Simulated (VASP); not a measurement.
# AlCr2C (P6_3/mmc) in VASP: relaxation of cell and atoms with PBE

Aim: the relaxation of cell and atoms of AlCr2C with PBE.

Program: VASP 6.6.1. These are calculated values, not measurements. Logs are shortened: lines on timing, memory, paths and dates and some standing lists are left out, and cuts for length are marked.

### 1 The cell of the first run

Symmetry: P6_3/mmc, No. 194, hexagonal system. The conventional cell has a = 2.825 Å, b = 2.825 Å, c = 12.601 Å, α = 90.00°, β = 90.00°, γ = 120.00°. Al (site symmetry -6m2) has 6 Cr at 2.64 Å and 6 Al at 2.83 Å and 6 C at 3.55 Å within 3.6 Å. Within 2.7 Å of Cr (site symmetry 3m) lie 3 C at 1.95 Å and 3 Al at 2.64 Å and 3 Cr at 2.69 Å. C (site symmetry -3m) has 6 Cr at 1.95 Å within 2.6 Å.

### 2 Relaxation of cell and atoms, PBE

INCAR reads:

```
SYSTEM = AlCr2C
PREC     = Accurate       ! precision mode
ENCUT    = 600            ! plane-wave cutoff, eV
EDIFF    = 1E-7           ! SCF threshold, eV
ISMEAR   = 0              ! smearing method
SIGMA    = 0.1            ! smearing width, eV
LREAL    = .False.        ! projectors in reciprocal space
LASPH    = .True.         ! aspherical terms in the spheres
NELM     = 100            ! most SCF steps
ALGO     = Normal         ! electronic algorithm
ISIF     = 3              ! what is computed and relaxed
LWAVE    = .False.        ! write WAVECAR
LCHARG   = .False.        ! write CHGCAR
GGA      = PE             ! functional
IBRION   = 2              ! ionic algorithm
NSW      = 100            ! ionic steps
EDIFFG   = -0.002         ! ionic threshold
```

KPOINTS reads:

```
Automatic mesh
0
Gamma
  15 15 4
  0 0 0
```

POSCAR reads:

```
AlCr2C
1.0
    2.8251010646      0.0000000000      0.0000000000
   -1.4125505323      2.4466092902      0.0000000000
    0.0000000000      0.0000000000     12.6013736800
Al Cr C
2 4 2
Direct
    0.6666666700      0.3333333300      0.2500000000
    0.3333333300      0.6666666700      0.7500000000
    0.3333333300      0.6666666700      0.4149411600
    0.6666666700      0.3333333300      0.9149411600
    0.6666666700      0.3333333300      0.5850588400
    0.3333333300      0.6666666700      0.0850588400
    0.0000000000      0.0000000000      0.5000000000
    0.0000000000      0.0000000000      0.0000000000
```

Potentials or basis: VASP PAW PBE potentials, release 64 (Al, Cr_pv, C).

On the command line:

```bash
> cat potpaw_PBE.64/Al/POTCAR potpaw_PBE.64/Cr_pv/POTCAR potpaw_PBE.64/C/POTCAR > POTCAR
> mpirun -np 1 vasp_std > vasp.out
```

OUTCAR:

```text
SYSTEM = AlCr2C
   PREC = Accurate
   ENCUT = 600
   EDIFF = 1E-7
   ISMEAR = 0
   LREAL = .False.
   LASPH = .True.
   NELM = 100
   ISIF = 3
   GGA = PE
   IBRION = 2
   NSW = 100
   EDIFFG = -0.002

 ion  position               nearest neighbor table
   1  0.667  0.333  0.250-   3 2.64   6 2.64   3 2.64   6 2.64   3 2.64   6 2.64
   2  0.333  0.667  0.750-   4 2.64   5 2.64   4 2.64   5 2.64   4 2.64   5 2.64
   3  0.333  0.667  0.415-   7 1.95   7 1.95   7 1.95   1 2.64   1 2.64   1 2.64   5 2.69   5 2.69
                             5 2.69
   4  0.667  0.333  0.915-   8 1.95   8 1.95   8 1.95   2 2.64   2 2.64   2 2.64   6 2.69   6 2.69
                             6 2.69
   5  0.667  0.333  0.585-   7 1.95   7 1.95   7 1.95   2 2.64   2 2.64   2 2.64   3 2.69   3 2.69
                             3 2.69
   6  0.333  0.667  0.085-   8 1.95   8 1.95   8 1.95   1 2.64   1 2.64   1 2.64   4 2.69   4 2.69
                             4 2.69
   7  0.000  0.000  0.500-   3 1.95   5 1.95   3 1.95   5 1.95   5 1.95   3 1.95
   8  0.000  0.000  0.000-   4 1.95   6 1.95   6 1.95   4 1.95   4 1.95   6 1.95

  LATTYP: Found a hexagonal cell.
 ALAT       =     2.8251010646
 C/A-ratio  =     4.4605036747

  Lattice vectors:

 A1 = (   2.8251010646,   0.0000000000,   0.0000000000)
 A2 = (  -1.4125505323,   2.4466092902,   0.0000000000)
 A3 = (   0.0000000000,   0.0000000000,  12.6013736800)

Analysis of symmetry for initial positions (statically):
=====================================================================
 Subroutine PRICEL returns:
 Original cell was already a primitive cell.

 Routine SETGRP: Setting up the symmetry group for a
 hexagonal supercell.

 Subroutine GETGRP returns: Found 24 space group operations
 (whereof 12 operations were pure point group operations)
 out of a pool of 24 trial point group operations.

The static configuration has the point symmetry D_3d.
 The point group associated with its full space group is D_6h.

Analysis of symmetry for dynamics (positions and initial velocities):
=====================================================================
 Subroutine PRICEL returns:
 Original cell was already a primitive cell.

 Routine SETGRP: Setting up the symmetry group for a
 hexagonal supercell.

 Subroutine GETGRP returns: Found 24 space group operations
 (whereof 12 operations were pure point group operations)
 out of a pool of 24 trial point group operations.

The dynamic configuration has the point symmetry D_3d.
 The point group associated with its full space group is D_6h.

 Subroutine INISYM returns: Found 24 space group operations
 (whereof 12 operations are pure point group operations),
 and found     1 'primitive' translations

----------------------------------------------------------------------------------------

                                     Primitive cell
[... 92 lines left out ...]
   NGXF,Y,Z  is equivalent  to a cutoff of  28.25, 28.25, 28.50 a.u.
 SYSTEM =  AlCr2C
   PREC   = accura    normal or accurate (medium, high low for compatibility)
   ISTART =      0    job   : 0-new  1-cont  2-samecut
   ICHARG =      2    charge: 1-file 2-atom 10-const
   ISPIN  =      1    spin polarized calculation?
   LNONCOLLINEAR =      F non collinear calculations
   LSORBIT =      F    spin-orbit coupling
   LASPH  =      T    aspherical Exc in radial PAW
   ENCUT  =  600.0 eV  44.10 Ry    6.64 a.u.   5.64  5.64 25.17*2*pi/ulx,y,z
   NELM   =    100;   NELMIN=  2; NELMDL= -5     # of ELM steps
   EDIFF  = 0.1E-06   stopping-criterion for ELM
   LREAL  =      F    real-space projection
   EDIFFG = -.2E-02   stopping-criterion for IOM
   NSW    =    100    number of steps for IOM
   IBRION =      2    ionic relax: 0-MD 1-quasi-New 2-CG
   NFREE  =      1    steps in history (QN), initial steepest desc. (CG)
   ISIF   =      3    stress and relaxation
   ISYM   =      2    0-nonsym 1-usesym 2-fastsym
   POTIM  = 0.5000    time-step for ionic-motion
   TEBEG  =    0.0;   TEEND  =   0.0 temperature during run
   PSTRESS=    0.0 pullay stress
   NELECT =      62.0000    total number of electrons
   NUPDOWN=      -1.0000    fix difference up-down
   EMIN   =  10.00;   EMAX   =-10.00  energy-range for DOS
   EFERMI =   0.00;   METHOD = LEGACY
   ISMEAR =     0;   SIGMA  =   0.10  broadening in eV -4-tet -1-fermi 0-gaus
   EFERMI_NEDOS =   21; number of points for ismear=-14 and -15
   IALGO  =     38    algorithm
   IMIX   =      4    mixing-type and parameters
     AMIX     =   0.40;   BMIX     =  1.00
     AMIX_MAG =   1.60;   BMIX_MAG =  1.00
  volume/ion in A,a.u.               =      10.89        73.47
  Fermi-wavevector in a.u.,A,eV,Ry     =   1.461728  2.762265 29.070870  2.136649
  Thomas-Fermi vector in A             =   2.578025
   LORBIT       =      0    0 simple, 1 ext, 2 COOP (PROOUT), +10 PAW based schemes
   GGA     = PE    functional components
   LHFCALC =     F    Hartree Fock is set to
   AEXX    =    0.0000 exact exchange contribution
   IVDW    =     0    specifies the selected vdW correction
   LEPSILON=     F    determine dielectric tensor
   LRPA    =     F    only Hartree local field effects (RPA)
 conjugate gradient relaxation of ions
 non-spin polarized calculation
 Gauss-broadening in eV      SIGMA  =   0.10
  energy-cutoff  :      600.00
  volume of cell :       87.10
 maximum number of plane-waves:      2934
 NGX is ok and might be reduce to    24
   NGX = 11   NGY = 11   NGZ = 51

--------------------------------------- Ionic step        1  -------------------------------------------

 number of electron      61.9999973 magnetization

 Free energy of the ion-electron system (eV)
  ---------------------------------------------------
  ext. energy  EPLUGINS =         0.00000000
  ---------------------------------------------------
  free energy    TOTEN  =       -65.48515149 eV

  energy without entropy =      -65.45286803  energy(sigma->0) =      -65.46900976

 E-fermi :  10.1821     XC(G=0): -12.5564

 val. band max:       10.1749116063   @ k =   0.2000   0.0667   0.0000
 cond. band min:      10.1839596049   @ k =   0.4000   0.0667   0.2500
 fundamental gap:      0.0090479986
 Fermi energy:        10.1820855917

 k-point     1 :       0.0000    0.0000    0.0000
  band No.  band energies     occupation
      1     -33.2299      2.00000
      2     -33.2282      2.00000
      3     -33.0057      2.00000
      4     -33.0057      2.00000
      5     -33.0057      2.00000
      6     -33.0057      2.00000
[... 1202 lines left out ...]
--------------------------------------- Ionic step        7  -------------------------------------------

 number of electron      61.9999992 magnetization

 Free energy of the ion-electron system (eV)
  ---------------------------------------------------
  ext. energy  EPLUGINS =         0.00000000
  ---------------------------------------------------
  free energy    TOTEN  =       -65.50355004 eV

  energy without entropy =      -65.47077864  energy(sigma->0) =      -65.48716434

 E-fermi :   9.9457     XC(G=0): -12.4589

 val. band max:        9.9402543467   @ k =   0.2000   0.0667   0.0000
 cond. band min:       9.9525909464   @ k =   0.2000   0.0667   0.2500
 fundamental gap:      0.0123365998
 Fermi energy:         9.9456625333

 k-point     1 :       0.0000    0.0000    0.0000
  band No.  band energies     occupation
      1     -33.4602      2.00000
      2     -33.4588      2.00000
      3     -33.2522      2.00000
      4     -33.2522      2.00000
      5     -33.2522      2.00000
      6     -33.2522      2.00000
[... 986 lines left out ...]
  FREE ENERGIE OF THE ION-ELECTRON SYSTEM (eV)
  ---------------------------------------------------
  free  energy   TOTEN  =       -65.5035500413 eV

  energy  without entropy=      -65.4707786388  energy(sigma->0) =      -65.48716434

 reached required accuracy - stopping structural energy minimisation
```

CONTCAR:

```text
AlCr2C
   1.00000000000000
     2.8416751333347881    0.0000000000000000   -0.0000000000000000
    -1.4208375666673940    2.4609628547683600    0.0000000000000000
     0.0000000000000000    0.0000000000000000   12.6901711090821152
  Al              Cr              C
     2     4     2
Direct
     0.6666666699999979    0.3333333300000021    0.2500000000000000
     0.3333333300000021    0.6666666699999979    0.7500000000000000
     0.3333333300000021    0.6666666699999979    0.4156202745567277
     0.6666666699999979    0.3333333300000021    0.9156202745567277
     0.6666666699999979    0.3333333300000021    0.5843797254432723
     0.3333333300000021    0.6666666699999979    0.0843797254432723
     1.0000000000000000    0.0000000000000000    0.5000000000000000
     1.0000000000000000    0.0000000000000000    1.0000000000000000

  0.00000000E+00  0.00000000E+00  0.00000000E+00
  0.00000000E+00  0.00000000E+00  0.00000000E+00
  0.00000000E+00  0.00000000E+00  0.00000000E+00
  0.00000000E+00  0.00000000E+00  0.00000000E+00
  0.00000000E+00  0.00000000E+00  0.00000000E+00
  0.00000000E+00  0.00000000E+00  0.00000000E+00
  0.00000000E+00  0.00000000E+00  0.00000000E+00
  0.00000000E+00  0.00000000E+00  0.00000000E+00
```

Wall time 26 min (1 thread of Intel Xeon Platinum 8275CL at 3.00GHz (Skylake/Cascade Lake), shared host); peak memory 0.44 GiB.

Results:

```yaml
Free_energy: -65.5036 eV
Relaxed_volume: 11.09 Å³/atom
Relaxed_cell: a = 2.842 Å, b = 2.842 Å, c = 12.690 Å, α = 90.00°, β = 90.00°, γ = 120.00°
Space_group_after_relaxing_to_0.1_Å: P6_3/mmc (No. 194)
Energy_gained_by_relaxing: 2.3 meV/atom
Ionic_steps: 7
Pressure_after_relaxing: 0.0 GPa
Band_gap_on_the_k_mesh: zero (bands 31 and 32 overlap by 0.82 eV)
```

Step by step:
```tsv
step	energy change (eV)	largest force (eV/Å)	pressure (GPa)	volume (Å³)
1	0.0000	0.0000	3.66	87.10
2	0.0095	0.3780	-4.35	90.27
3	-0.0154	0.1709	-0.01	88.48
4	-0.0183	0.0253	0.00	88.70
5	-0.0184	0.0004	0.00	88.74
6	-0.0184	0.0033	0.00	88.74
7	-0.0184	0.0008	-0.02	88.75
```

Final structure:
```yaml
crystal:
  lattice:
    - [2.84168, 0.00000, 0.00000]
    - [-1.42084, 2.46096, 0.00000]
    - [0.00000, 0.00000, 12.69017]
  atoms:
    - { symbol: Al, position: [0.66667, 0.33333, 0.25000] }
    - { symbol: Al, position: [0.33333, 0.66667, 0.75000] }
    - { symbol: Cr, position: [0.33333, 0.66667, 0.41562] }
    - { symbol: Cr, position: [0.66667, 0.33333, 0.91562] }
    - { symbol: Cr, position: [0.66667, 0.33333, 0.58438] }
    - { symbol: Cr, position: [0.33333, 0.66667, 0.08438] }
    - { symbol: C, position: [0.00000, 0.00000, 0.50000] }
    - { symbol: C, position: [0.00000, 0.00000, 0.00000] }
```

Levels at points of the mesh, in eV from the Fermi level:
```
           k point  band 29  band 30  band 31  band 32  band 33  band 34
(0.00, 0.00, 0.00)    -1.04    -1.04    -0.23    -0.23    -0.20    -0.20
(0.00, 0.00, 0.50)    -1.05    -1.05    -0.21    -0.21    -0.21    -0.21
```

Caveat: the run has no spin polarisation.
